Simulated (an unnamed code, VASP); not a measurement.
# One calculation of CuGe4, two programs

INCAR

```
  ALGO = Normal
  DIPOL = 0.5 0.5 0.328
  EDIFF = 1E-6
  ENCUT = 520
  GGA = PE
  IDIPOL = 3
  ISIF = 2
  ISMEAR = 0
  IVDW = 12
  LASPH = True
  LCHARG = False
  LDIPOL = True
  LREAL = False
  LWAVE = False
  NBANDS = 42
  NELM = 100
  PREC = Accurate
  SIGMA = 0.1
```

The input KPOINTS:

```
k-points
0
Gamma
  9 9 1
```

Contents of POSCAR:

```
CuGe4
1.0
    4.0303587933      0.0000000000      0.0000000000
   -2.0151793967      3.4903931014      0.0000000000
    0.0000000000      0.0000000000     21.5984134729
Ge Cu
4 1
Direct
    0.3333333333      0.6666666667      0.1851987881
    0.0000000000      0.0000000000      0.2232892499
    0.0000000000      0.0000000000      0.3443139757
    0.6666666667      0.3333333333      0.3795840599
    1.5555555556      0.7777777778      0.5092232115
```

Input for the unnamed code:

```yaml
crystal:
  lattice:
    - [4.0303587933, 0.0, 0.0]
    - [-2.0151793967, 3.4903931014, 0.0]
    - [0.0, 0.0, 21.5984134729]
  atoms:
    - { symbol: Ge, position: [0.3333333333, 0.6666666667, 0.1851987881] }
    - { symbol: Ge, position: [0.0, 0.0, 0.2232892499] }
    - { symbol: Ge, position: [0.0, 0.0, 0.3443139757] }
    - { symbol: Ge, position: [0.6666666667, 0.3333333333, 0.3795840599] }
    - { symbol: Cu, position: [1.5555555556, 0.7777777778, 0.5092232115] }
basis:
  ecutwfc: 420
kpoints:
  mp_grid: { grid: [9, 9, 1] }
hamiltonian:
  xc: pbe
  pseudopotentials: { kind: paw, paw: { folder: soft_1 } }
  dispersion: d3bj
scf:
  occupations: { method: gaussian, width: 0.1 }
output:
  forces: true
  eigenvalues: true
efield:
  axis: 3
  dipole_correction: true
  ramp_width: 0.04
```

Alike in both runs: task single point; functional PBE; dispersion D3(BJ); k mesh 9 × 9 × 1; occupations gaussian, width 0.1 eV; no spin polarisation.

|  | VASP | unnamed code |
| --- | --- | --- |
| version | VASP 6.6.1 | unnamed code |
| potentials or method | VASP PAW PBE potentials, release 64 (Ge_d, Cu) | scalar-relativistic, plane waves, PAW |
| plane-wave cutoff (eV) | 520 | 420 |
| valence electrons in the cell | 67 | 75 |

|  | VASP | unnamed code | unnamed code less VASP |
| --- | --- | --- | --- |
| gap on the k mesh at the Fermi level (eV) | none | none | - |
| rms of the force components (eV/Å) | 0.298 | 0.299 | +0.0007 |

Atom by atom the forces differ by 0.001 eV/Å (rms over components). A gap of «none» marks a metal or a gap that the smearing closes. VASP's potentials hold 67 valence electrons a cell and the unnamed code's 75, so a difference there can come from the potentials and not from the codes.

Cost of the runs:

|  | unnamed code | VASP |
| --- | --- | --- |
| wall time | 37 s | not given |
| run on | 1 thread | 1 core |
| processor | Arm Neoverse V1 | Intel Xeon 6975P-C (Granite Rapids) |
| launch command | `dft run input.yaml --threads 1 --pin off --max-ram 3072MiB --backend cpu --events-out ev --progress --plain --runs-dir out` | `mpirun -np 1 vasp_std > vasp.out` |

Each run was timed once on a host shared with other jobs, which can slow it. A run may also have computed things that aren't shown. The unnamed code was a development build.
